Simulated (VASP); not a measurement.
# Rb3NaO2 in VASP: a series of runs

The runs below take Rb3NaO2 through single point, with PBE.

Program: VASP 6.6.1. These are calculated values, not measurements. Logs are shortened: lines on timing, memory, paths and dates and some standing lists are left out, and cuts for length are marked.

## (1) The cell of the first run

The typed cell holds 12 atoms: a = 4.162 Å, b = 6.238 Å, c = 12.484 Å, α = 98.27°, β = 90.07°, γ = 90.00°.

## (2) Single point, PBE

INCAR reads:

```
SYSTEM = Rb3NaO2
ALGO = Normal
EDIFF = 1E-6
ENCUT = 520
GGA = PE
ISIF = 2
ISMEAR = 0
LASPH = .TRUE.
LCHARG = .TRUE.
LELF = .TRUE.
LREAL = .FALSE.
LVHAR = .TRUE.
LWAVE = .FALSE.
NBANDS = 58
NELM = 60
PREC = Accurate
SIGMA = 0.1
```

KPOINTS reads:

```
k-points
0
G
  4 2 1
  0 0 0
```

POSCAR reads:

```
Rb3NaO2
1.0
   -0.0026757616      4.1623783291     -0.0002568733
   -0.9239707340      0.0002420628      6.1691121106
   12.4837531358     -0.0078425950      0.0534016398
Rb Na O
6 2 4
Direct
    0.5002065533      0.5059894349      0.2089396368
    0.5001933227      0.5062810717      0.7084966103
   -0.0004828545      0.0642966990      0.3019442100
   -0.0004661212      0.0639228508      0.8013725540
   -0.0000294150      0.6914230865      0.4882214875
    0.0002980705      0.6899134108      0.9875106922
    0.5001746724      0.1291999318      0.0206497752
    0.5001338972      0.1292958202      0.5209214822
    0.0002482613      0.2705626670      0.0909635490
    0.0001891904      0.2701957410      0.5916164447
    0.4995837735      0.8418617637      0.3768772296
    0.4999506494      0.8416506229      0.8769881282
```

Potentials or basis: VASP PAW PBE potentials, release 64 (Rb_sv, Na_pv, O).

Run with:

```bash
$ cat potpaw_PBE.64/Rb_sv/POTCAR potpaw_PBE.64/Na_pv/POTCAR potpaw_PBE.64/O/POTCAR > POTCAR
$ mpirun -np 1 vasp_std > vasp.out
```

OUTCAR:

```text
SYSTEM = Rb3NaO2
   EDIFF = 1E-6
   ENCUT = 520
   GGA = PE
   ISIF = 2
   ISMEAR = 0
   LASPH = .TRUE.
   LREAL = .FALSE.
   NELM = 60
   PREC = Accurate

 ion  position               nearest neighbor table
   1  0.500  0.506  0.209-  11 2.74   9 2.83   9 2.84   7 3.08   3 3.76   6 3.77   3 3.77   6 3.77
                             3 4.08   5 4.08   3 4.08   5 4.08
   2  0.500  0.506  0.708-  12 2.74  10 2.83  10 2.83   8 3.07   5 3.76   5 3.76   4 3.77   4 3.77
                             4 4.07   6 4.08   4 4.08   6 4.08   3 5.80
   3  1.000  0.064  0.302-  11 2.74  11 2.74   9 3.09   8 3.41   8 3.41   5 3.52  10 3.66   1 3.76
                             1 3.77   1 4.08   1 4.08   7 4.15   7 4.16   5 4.25   6 4.27   5 5.45
   4  1.000  0.064  0.801-  12 2.74  12 2.74  10 3.08   7 3.42   7 3.42   6 3.52   9 3.66   2 3.77
                             2 3.77   2 4.07   2 4.08   8 4.14   8 4.15   6 4.25   5 4.25   6 5.45
   5  1.000  0.691  0.488-  11 2.74  11 2.74  10 3.09   8 3.41   8 3.41   3 3.52  10 3.66   2 3.76
                             2 3.76   1 4.08   1 4.08   8 4.15   8 4.15   4 4.25   3 4.25   3 5.45
   6  0.000  0.690  0.988-  12 2.74  12 2.74   9 3.08   7 3.42   7 3.42   4 3.52   9 3.67   1 3.77
                             1 3.77   2 4.08   2 4.08   7 4.14   7 4.14   4 4.25   3 4.27   4 5.45
   7  0.500  0.129  0.021-  12 2.35   9 2.38   9 2.38   1 3.08   4 3.42   4 3.42   6 3.42   6 3.42
                             6 4.14   6 4.14   3 4.15   3 4.16
   8  0.500  0.129  0.521-  11 2.35  10 2.38  10 2.38   2 3.07   5 3.41   5 3.41   3 3.41   3 3.41
                             4 4.14   4 4.15   5 4.15   5 4.15
   9  0.000  0.271  0.091-   7 2.38   7 2.38   1 2.83   1 2.84   6 3.08   3 3.09   4 3.66   6 3.67

  10  0.000  0.270  0.592-   8 2.38   8 2.38   2 2.83   2 2.83   4 3.08   5 3.09   5 3.66   3 3.66

  11  0.500  0.842  0.377-   8 2.35   3 2.74   3 2.74   5 2.74   5 2.74   1 2.74
  12  0.500  0.842  0.877-   7 2.35   6 2.74   6 2.74   4 2.74   4 2.74   2 2.74

  LATTYP: Found a triclinic cell.
 ALAT       =    12.4838698166
 B/A-ratio  =     0.4996785226
 C/A-ratio  =     0.3334205866
 COS(alpha) =     0.0000729918
 COS(beta)  =     0.0012713204
 COS(gamma) =     0.1438897432

  Lattice vectors:

 A1 = ( -12.4837531358,   0.0078425950,  -0.0534016398)
 A2 = (  -0.9239707340,   0.0002420628,   6.1691121106)
 A3 = (  -0.0026757616,   4.1623783291,  -0.0002568733)

Analysis of symmetry for initial positions (statically):
=====================================================================
 Subroutine PRICEL returns:
 Original cell was already a primitive cell.

 Routine SETGRP: Setting up the symmetry group for a
 triclinic supercell.

 Subroutine GETGRP returns: Found  1 space group operations
 (whereof  1 operations were pure point group operations)
[... 133 lines left out ...]
   EFERMI_NEDOS =   21; number of points for ismear=-14 and -15
   IALGO  =     38    algorithm
   IMIX   =      4    mixing-type and parameters
     AMIX     =   0.40;   BMIX     =  1.00
     AMIX_MAG =   1.60;   BMIX_MAG =  1.00
  volume/ion in A,a.u.               =      26.73       180.39
  Fermi-wavevector in a.u.,A,eV,Ry     =   1.079630  2.040205 15.858966  1.165601
  Thomas-Fermi vector in A             =   2.215600
   LORBIT       =      0    0 simple, 1 ext, 2 COOP (PROOUT), +10 PAW based schemes
   GGA     = PE    functional components
   LHFCALC =     F    Hartree Fock is set to
   AEXX    =    0.0000 exact exchange contribution
   IVDW    =     0    specifies the selected vdW correction
   LEPSILON=     F    determine dielectric tensor
   LRPA    =     F    only Hartree local field effects (RPA)
 non-spin polarized calculation
 Gauss-broadening in eV      SIGMA  =   0.10
  energy-cutoff  :      520.00
  volume of cell :      320.77
 maximum number of plane-waves:      8659
 NGX is ok and might be reduce to    32
   NGX = 15   NGY = 23   NGZ = 47

 number of electron      92.0000026 magnetization

 Free energy of the ion-electron system (eV)
  ---------------------------------------------------
  ext. energy  EPLUGINS =         0.00000000
  ---------------------------------------------------
  free energy    TOTEN  =       -39.46359936 eV

  energy without entropy =      -39.46359758  energy(sigma->0) =      -39.46359847

 E-fermi :   0.8951     XC(G=0):  -7.7539

 val. band max:        0.5940765246   @ k =   0.5000   0.5000   0.0000
 cond. band min:       1.1949302884   @ k =   0.0000   0.0000   0.0000
 fundamental gap:      0.6008537638
 Fermi energy:         0.8951061265

 k-point     1 :       0.0000    0.0000    0.0000
  band No.  band energies     occupation
      1     -26.1574      2.00000
      2     -26.1441      2.00000
      3     -26.0147      2.00000
      4     -25.9872      2.00000
      5     -25.9566      2.00000
      6     -25.9338      2.00000
[... 355 lines left out ...]
     57       6.0571      0.00000
     58       6.4609      0.00000

------------------------ aborting loop because EDIFF is reached ----------------------------------------

  FORCE on cell =-STRESS in cart. coord.  units (eV):
  Direction    XX          YY          ZZ          XY          YZ          ZX
  --------------------------------------------------------------------------------------
  -------------------------------------------------------------------------------------
  Total        0.2615314      0.4649832      0.2651916      0.0192042      0.0012518      0.0155011
  in kB        1.3063124      2.3225256      1.3245947      0.0959221      0.0062525      0.0774256
  external PRESSURE =       1.6511442 kB  Pullay stress =       0.0000000 kB

 VOLUME and BASIS-vectors are now :
 -----------------------------------------------------------------------------
  energy-cutoff  :      520.00
  volume of cell :      320.77
      direct lattice vectors                 reciprocal lattice vectors
    -0.002675762  4.162378329 -0.000256873     0.000150873  0.240247361  0.000013170
    -0.923970734  0.000242063  6.169112111    -0.000692955  0.000009552  0.161994094
    12.483753136 -0.007842595  0.053401640     0.080052859  0.000052201  0.011989811

 POSITION                                       TOTAL-FORCE (eV/Angst)
 -----------------------------------------------------------------------------------
      2.13949      2.08053      3.13253        -0.010537      0.000333     -0.005700
      8.37557      2.07656      3.16101         0.011053      0.000180      0.002886
      3.70731      4.15802      0.41252        -0.019671      0.000539      0.012142
      9.94240      4.15417      0.43689         0.004029      0.002324      0.011388
      5.45331      4.15859      4.29128         0.005006      0.000300     -0.005697
     11.69038     -0.00634      4.30889         0.017471     -0.000436     -0.001763
      0.13707      2.08179      0.79802         0.006303     -0.000412      0.004317
      6.38225      2.07769      0.82533         0.004057     -0.001414      0.004888
      0.88557      0.00039      1.67399         0.008933      0.000235      0.001632
      7.13594     -0.00379      1.69846        -0.013677      0.000051     -0.005983
      3.92565      2.07670      5.21354         0.009895      0.000356     -0.006711
     10.16911      2.07431      5.23894        -0.022862     -0.002057     -0.011398
 -----------------------------------------------------------------------------------
    total drift:                               -0.000414     -0.000096     -0.000116

  FREE ENERGIE OF THE ION-ELECTRON SYSTEM (eV)
  ---------------------------------------------------
  free  energy   TOTEN  =       -39.4635993575 eV

  energy  without entropy=      -39.4635975847  energy(sigma->0) =      -39.46359847
```

Run time: 3.4 min. Hardware: 1 thread of Oxide Virtual Turin-like, shared host; peak memory 0.36 GiB.

Results:

```
Free energy            : -39.4636 eV
Pressure               : 0.2 GPa
Largest force          : 0.026 eV/Å
Band gap on the k mesh : 0.60 eV
```

Forces in eV/Å, atoms in the order of the input:
```
Rb  -0.011  0.000 -0.006
Rb   0.011  0.000  0.003
Rb  -0.020  0.001  0.012
Rb   0.004  0.002  0.011
Rb   0.005  0.000 -0.006
Rb   0.017  0.000 -0.002
Na   0.006  0.000  0.004
Na   0.004 -0.001  0.005
O    0.009  0.000  0.002
O   -0.014  0.000 -0.006
O    0.010  0.000 -0.007
O   -0.023 -0.002 -0.011
```

Caveat: the k points lie up to 0.51 Å⁻¹ apart; semilocal functionals underestimate gaps, and a narrow one can read as zero. A k mesh can miss the band edges.

[end of part 1 of 2]
